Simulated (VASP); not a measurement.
# Li3Au (Pm-3m) in VASP: notebook

Li3Au is run at these levels: LDA; tasks: single point, relaxation of cell and atoms.

Program: VASP 6.6.1. These are calculated values, not measurements. Logs are shortened: lines on timing, memory, paths and dates and some standing lists are left out, and cuts for length are marked.

## (1) The cell of the first run

Symmetry: Pm-3m, No. 221, cubic system. The conventional cell has a = 3.526 Å, b = 3.526 Å, c = 3.526 Å, α = 90.00°, β = 90.00°, γ = 90.00°. Within 3.3 Å of Au (site symmetry m-3m) lie 12 Li at 2.49 Å. Within 3.3 Å of Li (site symmetry 4/mmm) lie 4 Au at 2.49 Å and 8 Li at 2.49 Å.

## (2) Single point, LDA

Contents of INCAR:

```
SYSTEM = Li3Au
PREC = Accurate ; ENCUT = 750
EDIFF = 1E-6 ; ISMEAR = -1
SIGMA = 0.05 ; LREAL = .False.
LASPH = .True. ; NELM = 120
ALGO = Normal ; ISIF = 2
LWAVE = .False. ; LCHARG = .True.
LELF = .True. ; LVHAR = .True.
NBANDS = 18 ; GGA_COMPAT = .False.
```

Contents of KPOINTS:

```
Automatic mesh
0
Gamma
  5 5 5
  0 0 0
```

Contents of POSCAR:

```
Li3Au
1.0
    3.5262831316      0.0000000000      0.0000000000
    0.0000000000      3.5262831316      0.0000000000
    0.0000000000      0.0000000000      3.5262831316
Au Li
1 3
Direct
    0.0000000000      0.0000000000      0.0000000000
    0.0000000000      0.5000000000      0.5000000000
    0.5000000000      0.0000000000      0.5000000000
    0.5000000000      0.5000000000      0.0000000000
```

Potentials or basis: VASP PAW LDA potentials, release 64 (Au, Li_sv).

On the command line:

```sh
$ cat potpaw_LDA.64/Au/POTCAR potpaw_LDA.64/Li_sv/POTCAR > POTCAR
$ mpirun -np 1 vasp_std > vasp.out
```

OUTCAR:

```text
SYSTEM = Li3Au
   PREC = Accurate
   ENCUT = 750
   EDIFF = 1E-6
   ISMEAR = -1
   LREAL = .False.
   LASPH = .True.
   NELM = 120
   ISIF = 2

 ion  position               nearest neighbor table
   1  0.000  0.000  0.000-   2 2.49   3 2.49   4 2.49   2 2.49   3 2.49   2 2.49   4 2.49   2 2.49
                             3 2.49   4 2.49   3 2.49   4 2.49
   2  0.000  0.500  0.500-   1 2.49   3 2.49   4 2.49   1 2.49   4 2.49   1 2.49   3 2.49   1 2.49
                             3 2.49   4 2.49   4 2.49   3 2.49
   3  0.500  0.000  0.500-   1 2.49   2 2.49   4 2.49   1 2.49   4 2.49   2 2.49   4 2.49   4 2.49
                             1 2.49   2 2.49   1 2.49   2 2.49
   4  0.500  0.500  0.000-   1 2.49   2 2.49   3 2.49   2 2.49   3 2.49   1 2.49   3 2.49   3 2.49
                             1 2.49   2 2.49   2 2.49   1 2.49

  LATTYP: Found a simple cubic cell.
 ALAT       =     3.5262831316

  Lattice vectors:

 A1 = (   3.5262831316,   0.0000000000,   0.0000000000)
 A2 = (   0.0000000000,   3.5262831316,   0.0000000000)
 A3 = (   0.0000000000,   0.0000000000,   3.5262831316)

Analysis of symmetry for initial positions (statically):
=====================================================================
 Subroutine PRICEL returns:
 Original cell was already a primitive cell.

 Routine SETGRP: Setting up the symmetry group for a
 simple cubic supercell.

 Subroutine GETGRP returns: Found 48 space group operations
 (whereof 48 operations were pure point group operations)
 out of a pool of 48 trial point group operations.

The static configuration has the point symmetry O_h .

Analysis of symmetry for dynamics (positions and initial velocities):
=====================================================================
 Subroutine PRICEL returns:
 Original cell was already a primitive cell.

 Routine SETGRP: Setting up the symmetry group for a
 simple cubic supercell.

 Subroutine GETGRP returns: Found 48 space group operations
 (whereof 48 operations were pure point group operations)
 out of a pool of 48 trial point group operations.

The dynamic configuration has the point symmetry O_h .

 Subroutine INISYM returns: Found 48 space group operations
 (whereof 48 operations are pure point group operations),
 and found     1 'primitive' translations

----------------------------------------------------------------------------------------

                                     Primitive cell

  volume of cell :      43.8482
[... 78 lines left out ...]
   EDIFF  = 0.1E-05   stopping-criterion for ELM
   LREAL  =      F    real-space projection
   EDIFFG = 0.1E-04   stopping-criterion for IOM
   NSW    =      0    number of steps for IOM
   IBRION =     -1    ionic relax: 0-MD 1-quasi-New 2-CG
   NFREE  =      0    steps in history (QN), initial steepest desc. (CG)
   ISIF   =      2    stress and relaxation
   ISYM   =      2    0-nonsym 1-usesym 2-fastsym
   POTIM  = 0.5000    time-step for ionic-motion
   TEBEG  =    0.0;   TEEND  =   0.0 temperature during run
   PSTRESS=    0.0 pullay stress
   NELECT =      20.0000    total number of electrons
   NUPDOWN=      -1.0000    fix difference up-down
   EMIN   =  10.00;   EMAX   =-10.00  energy-range for DOS
   EFERMI =   0.00;   METHOD = LEGACY
   ISMEAR =    -1;   SIGMA  =   0.05  broadening in eV -4-tet -1-fermi 0-gaus
   EFERMI_NEDOS =   21; number of points for ismear=-14 and -15
   IALGO  =     38    algorithm
   IMIX   =      4    mixing-type and parameters
     AMIX     =   0.40;   BMIX     =  1.00
     AMIX_MAG =   1.60;   BMIX_MAG =  1.00
  volume/ion in A,a.u.               =      10.96        73.98
  Fermi-wavevector in a.u.,A,eV,Ry     =   1.260185  2.381404 21.606954  1.588066
  Thomas-Fermi vector in A             =   2.393707
   LORBIT       =      0    0 simple, 1 ext, 2 COOP (PROOUT), +10 PAW based schemes
   GGA     = CA    functional components
   LHFCALC =     F    Hartree Fock is set to
   AEXX    =    0.0000 exact exchange contribution
   IVDW    =     0    specifies the selected vdW correction
   LEPSILON=     F    determine dielectric tensor
   LRPA    =     F    only Hartree local field effects (RPA)
 non-spin polarized calculation
  energy-cutoff  :      750.00
  volume of cell :       43.85
 maximum number of plane-waves:      2103
 NGX is ok and might be reduce to    32

 number of electron      19.9999992 magnetization

 Free energy of the ion-electron system (eV)
  ---------------------------------------------------
  ext. energy  EPLUGINS =         0.00000000
  ---------------------------------------------------
  free energy    TOTEN  =       -11.31965793 eV

  energy without entropy =      -11.28650456  energy(sigma->0) =      -11.30308124

 E-fermi :   5.9988     XC(G=0): -10.8489

 val. band max:        5.9777880417   @ k =   0.4000   0.4000   0.2000
 cond. band min:       6.0344291070   @ k =   0.4000   0.4000   0.4000
 fundamental gap:      0.0566410653
 Fermi energy:         5.9988050375

 k-point     1 :       0.0000    0.0000    0.0000
  band No.  band energies     occupation
      1     -38.4534      2.00000
      2     -38.2651      2.00000
      3     -38.2651      2.00000
      4      -0.8361      2.00000
      5       0.6322      2.00000
      6       0.6322      2.00000
[... 187 lines left out ...]
      5       0.9284      2.00000
      6       0.9284      2.00000
[... 10 lines left out ...]
     17      22.2257      0.00000
     18      22.9921      0.00000

------------------------ aborting loop because EDIFF is reached ----------------------------------------

  FORCE on cell =-STRESS in cart. coord.  units (eV):
  Direction    XX          YY          ZZ          XY          YZ          ZX
  --------------------------------------------------------------------------------------
  -------------------------------------------------------------------------------------
  Total        5.4442893      5.4442893      5.4442893     -0.0000000      0.0000000     -0.0000000
  in kB      198.9299814    198.9299814    198.9299814     -0.0000000      0.0000000     -0.0000000
  external PRESSURE =     198.9299814 kB  Pullay stress =       0.0000000 kB

 VOLUME and BASIS-vectors are now :
 -----------------------------------------------------------------------------
  energy-cutoff  :      750.00
  volume of cell :       43.85
      direct lattice vectors                 reciprocal lattice vectors
     3.526283132  0.000000000  0.000000000     0.283584716  0.000000000  0.000000000
     0.000000000  3.526283132  0.000000000     0.000000000  0.283584716  0.000000000
     0.000000000  0.000000000  3.526283132     0.000000000  0.000000000  0.283584716

 POSITION                                       TOTAL-FORCE (eV/Angst)
 -----------------------------------------------------------------------------------
      0.00000      0.00000      0.00000         0.000000      0.000000      0.000000
      0.00000      1.76314      1.76314         0.000000      0.000000      0.000000
      1.76314      0.00000      1.76314         0.000000      0.000000      0.000000
      1.76314      1.76314      0.00000         0.000000      0.000000      0.000000
 -----------------------------------------------------------------------------------
    total drift:                                0.000000     -0.000000     -0.000000

  FREE ENERGIE OF THE ION-ELECTRON SYSTEM (eV)
  ---------------------------------------------------
  free  energy   TOTEN  =       -11.3196579281 eV

  energy  without entropy=      -11.2865045575  energy(sigma->0) =      -11.30308124
```

OSZICAR:

```text
N       E                     dE             d eps       ncg     rms          rms(c)
DAV:   1     0.136727329751E+03    0.13673E+03   -0.11648E+04   360   0.154E+03
DAV:   2     0.126090996353E+01   -0.13547E+03   -0.12773E+03   384   0.334E+02
DAV:   3    -0.125762820507E+02   -0.13837E+02   -0.13596E+02   662   0.659E+01
DAV:   4    -0.128362374415E+02   -0.25996E+00   -0.25961E+00   468   0.137E+01
DAV:   5    -0.128404197391E+02   -0.41823E-02   -0.41813E-02   492   0.139E+00    0.817E+00
DAV:   6    -0.114044447483E+02    0.14360E+01   -0.52207E+00   386   0.179E+01    0.233E+00
DAV:   7    -0.113398879012E+02    0.64557E-01   -0.30002E-01   392   0.390E+00    0.739E-01
DAV:   8    -0.113226482895E+02    0.17240E-01   -0.11797E-02   526   0.624E-01    0.346E-01
DAV:   9    -0.113198778245E+02    0.27705E-02   -0.23856E-03   520   0.314E-01    0.149E-01
DAV:  10    -0.113196566769E+02    0.22115E-03   -0.16446E-04   494   0.854E-02    0.169E-02
DAV:  11    -0.113196580963E+02   -0.14194E-05   -0.31644E-06   458   0.142E-02    0.805E-03
DAV:  12    -0.113196579281E+02    0.16824E-06   -0.21065E-07   310   0.329E-03
   1 F= -.11319658E+02 E0= -.11303081E+02  d E =-.331534E-01
```

It used 13 s of CPU time on 1 thread of Intel(R) Xeon(R) Processor (Emerald Rapids), on a shared host.

What came out:

| Property | Result |
| --- | --- |
| Free energy | -11.3197 eV |
| Pressure | 19.9 GPa |
| Band gap on the k mesh | zero (bands 10 and 11 overlap by 2.02 eV) |

Caveat: the cell stands under pressure; spin-orbit coupling is left out, which moves the levels of the heavy elements.

## (3) Relaxation of cell and atoms, LDA, target pressure 30 GPa, at which the enthalpy is minimised

This run uses another cell than the first one, of 15.64 Å³/atom.

Contents of INCAR:

```
SYSTEM = Li3Au
PREC     = Accurate       ! precision mode
ENCUT    = 750            ! plane-wave cutoff, eV
EDIFF    = 1E-7           ! SCF threshold, eV
ISMEAR   = -1             ! smearing method
SIGMA    = 0.05           ! smearing width, eV
LREAL    = .FALSE.        ! projectors in reciprocal space
LASPH    = .TRUE.         ! aspherical terms in the spheres
NELM     = 120            ! most SCF steps
ALGO     = Normal         ! electronic algorithm
ISIF     = 3              ! what is computed and relaxed
LWAVE    = .FALSE.        ! write WAVECAR
LCHARG   = .FALSE.        ! write CHGCAR
GGA      = CA             ! functional
IBRION   = 2              ! ionic algorithm
NSW      = 60             ! ionic steps
EDIFFG   = -0.03          ! ionic threshold
PSTRESS  = 300.0        
GGA_COMPAT= .FALSE.      
NELMIN   = 4
```

Contents of KPOINTS:

```
Automatic mesh
0
G
  5 5 5
  0 0 0
```

Contents of POSCAR:

```
Li3Au
1.0
    3.9700000000      0.0000000000      0.0000000000
    0.0000000000      3.9700000000      0.0000000000
    0.0000000000      0.0000000000      3.9700000000
Au Li
1 3
Direct
    0.0000000000      0.0000000000      0.0000000000
    0.0000000000      0.5000000000      0.5000000000
    0.5000000000      0.0000000000      0.5000000000
    0.5000000000      0.5000000000      0.0000000000
```

Potentials or basis: VASP PAW LDA potentials, release 64 (Au, Li_sv).

On the command line:

```sh
$ cat potpaw_LDA.64/Au/POTCAR potpaw_LDA.64/Li_sv/POTCAR > POTCAR
$ mpirun -np 1 vasp_std > vasp.out
```

Wall time 49 s (1 thread of Intel Xeon 8481C, shared host); peak memory 0.19 GiB.

The run converged. Its results:

- Free energy: -10.8182 eV
- Relaxed volume: 10.14 Å³/atom
- Relaxed cell: a = 3.436 Å, b = 3.436 Å, c = 3.436 Å, α = 90.00°, β = 90.00°, γ = 90.00°
- Space group after relaxing (to 0.1 Å): Pm-3m (No. 221)
- Energy change on relaxing (the run minimises the enthalpy): +289.8 meV/atom
- Ionic steps: 3
- Pressure after relaxing: 30.2 GPa
- Band gap on the k mesh: zero (bands 10 and 11 overlap by 1.94 eV)

The path:
| step | energy change (eV) | largest force (eV/Å) | pressure (GPa) | volume (Å³) |
| --- | --- | --- | --- | --- |
| 1 | 0.0000 | 0.0000 | -2.88 | 62.57 |
| 2 | 1.7845 | 0.0000 | 42.13 | 37.77 |
| 3 | 1.1594 | 0.0000 | 30.16 | 40.56 |

Final structure:
```
CELL_PARAMETERS angstrom
3.43594 0.00000 0.00000
0.00000 3.43594 0.00000
0.00000 0.00000 3.43594
ATOMIC_POSITIONS crystal
Au 0.00000 0.00000 0.00000
Li 0.00000 0.50000 0.50000
Li 0.50000 0.00000 0.50000
Li 0.50000 0.50000 0.00000
```

Levels at points of the mesh, in eV from the Fermi level:
```tsv
k point	band 6	band 7	band 8	band 9	band 10	band 11	band 12	band 13	band 14
(0.00, 0.00, 0.00)	-5.70	-4.48	-4.48	-4.48	1.92	1.92	1.92	6.39	11.47
```

Caveat: the cell is relaxed towards a set pressure, so the run minimises the enthalpy, not the energy; the volume moved by over 15 % at a fixed basis, so the end points are rough; spin-orbit coupling is left out, which moves the levels of the heavy elements.

## (4) Relaxation of cell and atoms, LDA, target pressure 10 GPa, at which the enthalpy is minimised

This run uses another cell than the first one, of 15.64 Å³/atom.

Contents of INCAR:

```
  PREC = Accurate
  ENCUT = 750
  EDIFF = 1E-7
  ISMEAR = -1
  SIGMA = 0.05
  LREAL = False
  LASPH = True
  NELM = 120
  ALGO = Normal
  ISIF = 3
  LWAVE = False
  LCHARG = False
  GGA = CA
  IBRION = 2
  NSW = 60
  EDIFFG = -0.03
  PSTRESS = 100.0
  GGA_COMPAT = False
  NELMIN = 4
```

Contents of KPOINTS:

```
Automatic mesh
0
Gamma
  5 5 5
```

POSCAR is that of step 3.

On the command line:

```sh
$ cat potpaw_LDA.64/Au/POTCAR potpaw_LDA.64/Li_sv/POTCAR > POTCAR
$ mpirun -np 1 vasp_std > vasp.out
```

Wall time 43 s (1 thread of Intel Xeon (Emerald Rapids), shared host); peak memory 0.19 GiB.

The run converged. Its results:

* Free energy: -11.7796 eV
* Relaxed volume: 12.19 Å³/atom
* Relaxed cell: a = 3.654 Å, b = 3.654 Å, c = 3.654 Å, α = 90.00°, β = 90.00°, γ = 90.00°
* Space group after relaxing (to 0.1 Å): Pm-3m (No. 221)
* Energy change on relaxing (the run minimises the enthalpy): +49.5 meV/atom
* Ionic steps: 4
* Pressure after relaxing: 10.0 GPa
* Band gap on the k mesh: zero (bands 10 and 11 overlap by 2.10 eV)

Step by step:
| step | energy change (eV) | largest force (eV/Å) | pressure (GPa) | volume (Å³) |
| --- | --- | --- | --- | --- |
| 1 | 0.0000 | 0.0000 | -2.88 | 62.57 |
| 2 | 0.0487 | 0.0000 | 5.67 | 51.86 |
| 3 | 0.1760 | 0.0000 | 9.45 | 49.14 |
| 4 | 0.1980 | 0.0000 | 10.03 | 48.78 |

Final structure:
```
Au Li
1.0
     3.65376    0.00000    0.00000
     0.00000    3.65376    0.00000
     0.00000    0.00000    3.65376
Au Li
1 3
Direct
  0.00000 0.00000 0.00000
  0.00000 0.50000 0.50000
  0.50000 0.00000 0.50000
  0.50000 0.50000 0.00000
```

Levels at points of the mesh, in eV from the Fermi level:
```
           k point  band 5  band 6  band 7  band 8  band 9  band 10  band 11  band 12  band 13  band 14
(0.00, 0.00, 0.00)   -4.97   -4.97   -4.08   -4.08   -4.08     1.91     1.91     1.91     5.43    10.70
```

Caveat: the cell is relaxed towards a set pressure, so the run minimises the enthalpy, not the energy; the volume moved by over 15 % at a fixed basis, so the end points are rough; spin-orbit coupling is left out, which moves the levels of the heavy elements.

## (5) The runs side by side

```tsv
task	cell	gap on the mesh (eV)	pressure (GPa)
single point	a = 3.526 Å, 4 atoms	none	19.9
relaxation of cell and atoms	relaxed to 30 GPa from a = 3.970 Å, 4 atoms	none	30.2
relaxation of cell and atoms	relaxed to 10 GPa from a = 3.970 Å, 4 atoms	none	10.0
```

Alike in all rows: level LDA; potentials or basis VASP PAW LDA potentials, release 64 (Au, Li_sv); no spin polarisation; k mesh 5 × 5 × 5; cutoff (eV) 750; smearing fermi-dirac 0.05 eV.

Caveats: spin-orbit coupling is left out, which moves the levels of the heavy elements; the cell is relaxed towards a set pressure, so the run minimises the enthalpy, not the energy (at least some runs); the volume moved by over 15 % at a fixed basis, so the end points are rough (at least some runs); the cell stands under pressure (at least some runs).

Total energies depend on the potentials used, so only differences within one code and one set of settings carry meaning.

The gap in the log of VASP goes by the Fermi energy; the results here count the filled bands.